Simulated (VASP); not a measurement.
Input of a VASP 6.6.1 run:

File POSCAR:

```
BeTe
1.0
    0.0000000000      2.8364345078      2.8003884957
    2.8364345078      0.0000000000      2.8003884957
    2.8364345078      2.8364345078      0.0000000000
Be Te
1 1
Direct
    0.0000000000      0.0000000000      0.0000000000
    0.2500000000      0.2500000000      0.2500000000
```

File INCAR.step1:

```
SYSTEM = BeTe
  PREC = Accurate
  ENCUT = 660
  ISMEAR = 0
  SIGMA = 0.02
  LREAL = .False.
  LASPH = .True.
  NELM = 120
  NBANDS = 11
  GGA = PE
  ALGO = Normal
  EDIFF = 1E-5
  LWAVE = .True.
  LCHARG = .False.
  GGA_COMPAT = .False.
```

The input INCAR.step2:

```
SYSTEM = BeTe
  PREC = Accurate
  ENCUT = 660
  EDIFF = 1E-6
  ISMEAR = 0
  SIGMA = 0.02
  LREAL = .False.
  LASPH = .True.
  NELM = 120
  ALGO = Normal
  ISIF = 2
  LWAVE = .False.
  LCHARG = .False.
  METAGGA = R2SCAN
  LMIXTAU = .True.
  NBANDS = 11
  ISTART = 1
  GGA_COMPAT = .False.
```

KPOINTS

```
regular mesh
0
Gamma
  8 8 8
  0 0 0
```

Potentials or basis: VASP PAW PBE potentials, release 64 (Be, Te).

Command:

```console
$ cat potpaw_PBE.64/Be/POTCAR potpaw_PBE.64/Te/POTCAR > POTCAR
$ cp INCAR.step1 INCAR
$ mpirun -np 1 vasp_std > vasp.out
$ cp INCAR.step2 INCAR
$ mpirun -np 1 vasp_std > vasp.out
```

Q: What does it give for the band gap on the k mesh?

A: 2.25 eV (least direct gap 3.96 eV).

Q: What does it give for the pressure?

A: 0.4 GPa.

Stress tensor (GPa, compression positive):
```
0.18 0.00 0.00
0.00 0.18 0.00
0.00 0.00 0.97
```

Caveat: the cell differs from its parent crystal (strained cell); the PAW data sets were made with another functional, which shifts forces and pressure a little; spin-orbit coupling is left out, which moves the levels of the heavy elements. A k mesh can miss the band edges.

Time and hardware: the r2SCAN single point behind this (2 atoms in its input) took 3.5 min on one MPI rank of Intel Xeon 8259CL. The host was shared with other jobs.
